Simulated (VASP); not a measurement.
# TiBAsS2 (an interface model) in VASP: single point with PBE+D3(BJ)

Aim: the single point of TiBAsS2 (an interface model) with PBE+D3(BJ).

Everything below comes from runs of VASP 6.6.1. Logs are shortened: lines on timing, memory, paths and dates and some standing lists are left out, and cuts for length are marked.

## 1. The cell of the first run

The cell holds layers of an interface, 5 atoms: a = 3.372 Å, b = 3.372 Å, c = 21.060 Å, α = 90.00°, β = 90.00°, γ = 120.00°.

## 2. Single point, PBE+D3(BJ)

File INCAR:

```
ALGO = Normal
DIPOL = 0.5 0.5 0.512
EDIFF = 1E-6
ENCUT = 420
GGA = PE
GGA_COMPAT = False
IDIPOL = 3
ISIF = 2
ISMEAR = 0
IVDW = 12
LASPH = True
LCHARG = False
LDIPOL = True
LREAL = False
LWAVE = False
NBANDS = 24
NELM = 120
NELMDL = -8
PREC = Accurate
SIGMA = 0.04
```

File KPOINTS:

```
k-points
0
Gamma
  12 12 1
```

File POSCAR:

```
TiBAsS2
1.0
    3.3719660470      0.0000000000      0.0000000000
   -1.6859830235      2.9202082575      0.0000000000
    0.0000000000      0.0000000000     21.0600000000
S Ti B As
2 1 1 1
Direct
    0.3333333333      0.6666666667      0.3528563878
    0.6666666667      0.3333333333      0.4887191716
    0.0000000000      0.0000000000      0.4206196086
    0.6666666667      0.3333333333      0.6486078579
    0.0000000000      0.0000000000      0.6490260341
```

Potentials or basis: VASP PAW PBE potentials, release 64 (S, Ti_sv, B, As).

On the command line:

```bash
$ cat potpaw_PBE.64/S/POTCAR potpaw_PBE.64/Ti_sv/POTCAR potpaw_PBE.64/B/POTCAR potpaw_PBE.64/As/POTCAR > POTCAR
$ mpirun -np 1 vasp_std > vasp.out
```

OUTCAR:

```text
EDIFF = 1E-6
   ENCUT = 420
   GGA = PE
   ISIF = 2
   ISMEAR = 0
   IVDW = 12
   LASPH = True
   LREAL = False
   NELM = 120
   NELMDL = -8
   PREC = Accurate
 IVDW          = 12

 ion  position               nearest neighbor table
   1  0.333  0.667  0.353-   3 2.41   3 2.41   3 2.41
   2  0.667  0.333  0.489-   3 2.42   3 2.42   3 2.42
   3  0.000  0.000  0.421-   1 2.41   1 2.41   1 2.41   2 2.42   2 2.42   2 2.42
   4  0.667  0.333  0.649-   5 1.95   5 1.95   5 1.95
   5  0.000  0.000  0.649-   4 1.95   4 1.95   4 1.95

  LATTYP: Found a hexagonal cell.
 ALAT       =     3.3719660470
 C/A-ratio  =     6.2456144891

  Lattice vectors:

 A1 = (   3.3719660470,   0.0000000000,   0.0000000000)
 A2 = (  -1.6859830235,   2.9202082575,   0.0000000000)
 A3 = (   0.0000000000,   0.0000000000,  21.0600000000)

Analysis of symmetry for initial positions (statically):
=====================================================================
 Subroutine PRICEL returns:
 Original cell was already a primitive cell.

 Routine SETGRP: Setting up the symmetry group for a
 hexagonal supercell.

 Subroutine GETGRP returns: Found  6 space group operations
 (whereof  6 operations were pure point group operations)
 out of a pool of 24 trial point group operations.

The static configuration has the point symmetry C_3v.

Analysis of symmetry for dynamics (positions and initial velocities):
=====================================================================
 Subroutine PRICEL returns:
 Original cell was already a primitive cell.

 Routine SETGRP: Setting up the symmetry group for a
 hexagonal supercell.

 Subroutine GETGRP returns: Found  6 space group operations
 (whereof  6 operations were pure point group operations)
 out of a pool of 24 trial point group operations.

The dynamic configuration has the point symmetry C_3v.

 Subroutine INISYM returns: Found  6 space group operations
 (whereof  6 operations are pure point group operations),
 and found     1 'primitive' translations

----------------------------------------------------------------------------------------

                                     Primitive cell

  volume of cell :     207.3745

  direct lattice vectors                    reciprocal lattice vectors
     3.371966047  0.000000000  0.000000000     0.296562891  0.171220665  0.000000000
    -1.685983023  2.920208258  0.000000000     0.000000000  0.342441330  0.000000000
     0.000000000  0.000000000 21.060000000     0.000000000  0.000000000  0.047483381

  length of vectors
     3.371966047  3.371966047 21.060000000     0.342441330  0.342441330  0.047483381

  position of ions in fractional coordinates (direct lattice)
     0.333333333  0.666666667  0.352856388
     0.666666667  0.333333333  0.488719172
     0.000000000  0.000000000  0.420619609
     0.666666667  0.333333333  0.648607858
     0.000000000  0.000000000  0.649026034

  ion indices of the primitive-cell ions
   primitive index   ion index
                 1           1
                 2           2
                 3           3
                 4           4
                 5           5

----------------------------------------------------------------------------------------

 KPOINTS: k-points

Automatic generation of k-mesh.
 Grid dimensions read from file:
 generate k-points for:   12   12    1

 Generating k-lattice:

  Cartesian coordinates                     Fractional coordinates (reciprocal lattice)
     0.024713574  0.014268389  0.000000000     0.083333333  0.000000000  0.000000000
     0.000000000  0.028536778  0.000000000     0.000000000  0.083333333  0.000000000
     0.000000000  0.000000000  0.047483381     0.000000000  0.000000000  1.000000000

  Length of vectors
     0.028536778  0.028536778  0.047483381

  Shift w.r.t. Gamma in fractional coordinates (k-lattice)
     0.000000000  0.000000000  0.000000000

 Subroutine IBZKPT returns following result:
 ===========================================

 Found     19 irreducible k-points:

 Following reciprocal coordinates:
            Coordinates               Weight
  0.000000  0.000000  0.000000      1.000000
  0.083333  0.000000  0.000000      6.000000
  0.166667  0.000000  0.000000      6.000000
  0.250000 -0.000000  0.000000      6.000000
  0.333333  0.000000  0.000000      6.000000
  0.416667  0.000000  0.000000      6.000000
[... 11 lines left out ...]
  0.333333  0.250000  0.000000     12.000000
  0.333333  0.333333  0.000000      2.000000
   k-points           NKPTS =     19   k-points in BZ     NKDIM =     19   number of bands    NBANDS=     24
   number of dos      NEDOS =    301   number of ions     NIONS =      5
   total plane-waves  NPLWV =  82944
   dimension x,y,z NGX =    24 NGY =   24 NGZ =  144
   dimension x,y,z NGXF=    48 NGYF=   48 NGZF=  288
   ions per type =               2   1   1   1
   NGX,Y,Z   is equivalent  to a cutoff of  11.83, 11.83, 11.37 a.u.
   NGXF,Y,Z  is equivalent  to a cutoff of  23.67, 23.67, 22.73 a.u.
 SYSTEM =  unknown system
   PREC   = accura    normal or accurate (medium, high low for compatibility)
   ISTART =      0    job   : 0-new  1-cont  2-samecut
   ICHARG =      2    charge: 1-file 2-atom 10-const
   ISPIN  =      1    spin polarized calculation?
   LNONCOLLINEAR =      F non collinear calculations
   LSORBIT =      F    spin-orbit coupling
   LASPH  =      T    aspherical Exc in radial PAW
   ENCUT  =  420.0 eV  30.87 Ry    5.56 a.u.   5.63  5.63 35.19*2*pi/ulx,y,z
   NELM   =    120;   NELMIN=  2; NELMDL= -8     # of ELM steps
   EDIFF  = 0.1E-05   stopping-criterion for ELM
   LREAL  =      F    real-space projection
   EDIFFG = 0.1E-04   stopping-criterion for IOM
   NSW    =      0    number of steps for IOM
   IBRION =     -1    ionic relax: 0-MD 1-quasi-New 2-CG
   NFREE  =      0    steps in history (QN), initial steepest desc. (CG)
   ISIF   =      2    stress and relaxation
   ISYM   =      2    0-nonsym 1-usesym 2-fastsym
   POTIM  = 0.5000    time-step for ionic-motion
   TEBEG  =    0.0;   TEEND  =   0.0 temperature during run
   PSTRESS=    0.0 pullay stress
   NELECT =      32.0000    total number of electrons
   NUPDOWN=      -1.0000    fix difference up-down
   EMIN   =  10.00;   EMAX   =-10.00  energy-range for DOS
   EFERMI =   0.00;   METHOD = LEGACY
   ISMEAR =     0;   SIGMA  =   0.04  broadening in eV -4-tet -1-fermi 0-gaus
   EFERMI_NEDOS =   21; number of points for ismear=-14 and -15
   IALGO  =     38    algorithm
   IMIX   =      4    mixing-type and parameters
     AMIX     =   0.40;   BMIX     =  1.00
     AMIX_MAG =   1.60;   BMIX_MAG =  1.00
  volume/ion in A,a.u.               =      41.47       279.89
  Fermi-wavevector in a.u.,A,eV,Ry     =   0.878091  1.659352 10.490696  0.771044
  Thomas-Fermi vector in A             =   1.998130
   LORBIT       =      0    0 simple, 1 ext, 2 COOP (PROOUT), +10 PAW based schemes
   GGA     = PE    functional components
   LHFCALC =     F    Hartree Fock is set to
   AEXX    =    0.0000 exact exchange contribution
   IVDW    =    12    specifies the selected vdW correction
   LEPSILON=     F    determine dielectric tensor
   LRPA    =     F    only Hartree local field effects (RPA)
 non-spin polarized calculation
 Gauss-broadening in eV      SIGMA  =   0.04
  energy-cutoff  :      420.00
  volume of cell :      207.37
 maximum number of plane-waves:      4087
 NGX is ok and might be reduce to    24
   NGX = 11   NGY = 11   NGZ = 71

 dipolmoment           0.000000      0.000000      0.026780 electrons x Angstroem

 number of electron      32.0000010 magnetization

 dipolmoment           0.000000      0.000000     -0.037366 electrons x Angstroem

 Free energy of the ion-electron system (eV)
  ---------------------------------------------------
  ext. energy  EPLUGINS =         0.00000000
  ---------------------------------------------------
  free energy    TOTEN  =       -30.55303264 eV

  energy without entropy =      -30.55217565  energy(sigma->0) =      -30.55260414

 E-fermi :  -0.8953     XC(G=0):  -4.8441

 val. band max:       -0.9397436552   @ k =   0.5000  -0.0000   0.0000
 cond. band min:      -0.8665280320   @ k =   0.4167   0.0000   0.0000
 fundamental gap:      0.0732156232
 Fermi energy:        -0.8952540012

 k-point     1 :       0.0000    0.0000    0.0000
  band No.  band energies     occupation
      1     -58.5341      2.00000
      2     -34.7684      2.00000
      3     -34.7182      2.00000
      4     -34.7182      2.00000
      5     -14.7341      2.00000
      6     -14.5321      2.00000
[... 16 lines left out ...]
     23       3.3800      0.00000
     24       4.0497      0.00000

 k-point     2 :       0.0833    0.0000    0.0000
  band No.  band energies     occupation
      1     -58.5332      2.00000
      2     -34.7665      2.00000
      3     -34.7280      2.00000
      4     -34.7204      2.00000
      5     -14.6404      2.00000
      6     -14.4453      2.00000
[... 16 lines left out ...]
     23       3.4881      0.00000
     24       4.3337      0.00000

 k-point     3 :       0.1667    0.0000    0.0000
  band No.  band energies     occupation
      1     -58.5306      2.00000
      2     -34.7613      2.00000
      3     -34.7545      2.00000
      4     -34.7265      2.00000
      5     -14.3678      2.00000
      6     -14.1918      2.00000
[... 16 lines left out ...]
     23       3.8146      0.00000
     24       4.8773      0.00000
[... 379 lines left out ...]
 k-point    18 :       0.3333    0.2500    0.0000
  band No.  band energies     occupation
      1     -58.5187      2.00000
      2     -34.8360      2.00000
      3     -34.7942      2.00000
      4     -34.7366      2.00000
      5     -12.8999      2.00000
      6     -12.8097      2.00000
[... 16 lines left out ...]
     23       5.1631      0.00000
     24       5.7718      0.00000

 k-point    19 :       0.3333    0.3333    0.0000
  band No.  band energies     occupation
      1     -58.5182      2.00000
      2     -34.8182      2.00000
      3     -34.8180      2.00000
      4     -34.7357      2.00000
      5     -12.8468      2.00000
      6     -12.7755      2.00000
[... 16 lines left out ...]
     23       5.5358      0.00000
     24       5.7546      0.00000

------------------------ aborting loop because EDIFF is reached ----------------------------------------

 vacuum level on the upper side and lower side of the slab       (xc-potential included)        -0.506         0.161

 Edisp (eV)   -1.34308

 E8    (eV) :    -0.5610

  FORCE on cell =-STRESS in cart. coord.  units (eV):
  Direction    XX          YY          ZZ          XY          YZ          ZX
  --------------------------------------------------------------------------------------
  -------------------------------------------------------------------------------------
  Total      -0.03807    -0.03807    -0.05782     0.00000    -0.00000    -0.00000
  in kB      -0.29412    -0.29412    -0.44672     0.00000    -0.00000    -0.00000
  external pressure =       -0.34 kB  Pullay stress =        0.00 kB

 VOLUME and BASIS-vectors are now :
 -----------------------------------------------------------------------------
  energy-cutoff  :      420.00
  volume of cell :      207.37
      direct lattice vectors                 reciprocal lattice vectors
     3.371966047  0.000000000  0.000000000     0.296562891  0.171220665  0.000000000
    -1.685983023  2.920208258  0.000000000     0.000000000  0.342441330  0.000000000
     0.000000000  0.000000000 21.060000000     0.000000000  0.000000000  0.047483381

 POSITION                                       TOTAL-FORCE (eV/Angst)
 -----------------------------------------------------------------------------------
     -0.00000      1.94681      7.43116        -0.000000     -0.000000     -0.011160
      1.68598      0.97340     10.29243         0.000000     -0.000000      0.013208
      0.00000      0.00000      8.85825        -0.000000      0.000000     -0.003675
      1.68598      0.97340     13.65968         0.000000      0.000000      0.000192
      0.00000      0.00000     13.66849         0.000000     -0.000000      0.001435
 -----------------------------------------------------------------------------------
    total drift:                                0.000000     -0.000000     -0.001024

  FREE ENERGIE OF THE ION-ELECTRON SYSTEM (eV)
  ---------------------------------------------------
  free  energy   TOTEN  =       -31.8961159995 eV

  energy  without entropy=      -31.8952590161  energy(sigma->0) =      -31.89568751

 vacuum level on the upper side and lower side of the slab         3.969         4.655
```

It took 2.4 min on 1 thread of Intel Xeon 8481C, shared host; peak memory 0.33 GiB.

Results:

```yaml
Free_energy: -31.8961 eV
Largest_force: 0.013 eV/Å
Band_gap_on_the_k_mesh: zero (bands 16 and 17 overlap by 0.17 eV)
Dispersion_energy_per_atom: -0.269 eV
```

Forces in eV/Å, atoms in the order of the input:
```
S    0.000  0.000 -0.011
S    0.000  0.000  0.013
Ti   0.000  0.000 -0.004
B    0.000  0.000  0.000
As   0.000  0.000  0.001
```

Levels at points of the mesh, in eV from the Fermi level:
```csv
k point,band 12,band 13,band 14,band 15,band 16,band 17,band 18,band 19,band 20,band 21
"(0.00, 0.00, 0.00)",-1.43,-1.43,-1.42,0.03,0.03,0.47,0.47,1.05,3.64,3.64
"(0.50, 0.00, 0.00)",-3.06,-2.76,-2.13,-1.39,-0.84,-0.04,1.56,1.63,2.00,2.62
```

The gap in the log of VASP goes by the Fermi energy; the results here count the filled bands.